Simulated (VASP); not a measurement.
## AcSe: single point with PBEsol

The system is AcSe.

```
CELL_PARAMETERS angstrom
0.00000 3.11577 3.11577
3.11577 0.00000 3.11577
3.11577 3.11577 0.00000
ATOMIC_POSITIONS crystal
Ac 0.50000 0.50000 0.50000
Se 0.00000 0.00000 0.00000
```

```json
{
  "Program": "VASP 6.6.1",
  "Task": "single point",
  "Functional": "PBEsol",
  "Potentials or basis": "VASP PAW PBE potentials, release 64 (Ac, Se)",
  "Cutoff": "500 eV",
  "k mesh": "8 × 8 × 8",
  "Occupations": "gaussian, width 0.05 eV",
  "Spin": "no spin polarisation",
  "Dipole correction": "no",
  "Further INCAR settings": "ALGO = Normal; EDIFF = 1e-06; NBANDS = 16"
}
```

The pressure is 0.0 GPa and the band gap on the k mesh is zero (an odd number of electrons rules out a gap without spin polarisation).

Levels at points of the mesh, in eV from the Fermi level:
| k point | band 7 | band 8 | band 9 | band 10 | band 11 | band 12 |
| --- | --- | --- | --- | --- | --- | --- |
| (0.00, 0.00, 0.00) | -3.21 | -3.21 | -0.10 | 0.16 | 0.16 | 0.16 |
| (0.50, 0.00, 0.00) | -4.60 | -4.60 | 1.60 | 2.68 | 3.21 | 3.21 |
| (0.50, 0.50, 0.00) | -3.22 | -3.22 | -1.87 | 2.58 | 2.73 | 3.68 |

Wall time 14 s on 1 thread of Intel(R) Xeon(R) 6975P-C (Granite Rapids), with other jobs on the host, peak memory 0.2 GiB.

Caveat: the PAW data sets were made with another functional, which shifts forces and pressure a little; spin-orbit coupling is left out, which moves the levels of the heavy elements; an odd number of electrons without spin polarisation forces a metal; a magnetic or distorted state may lie lower.
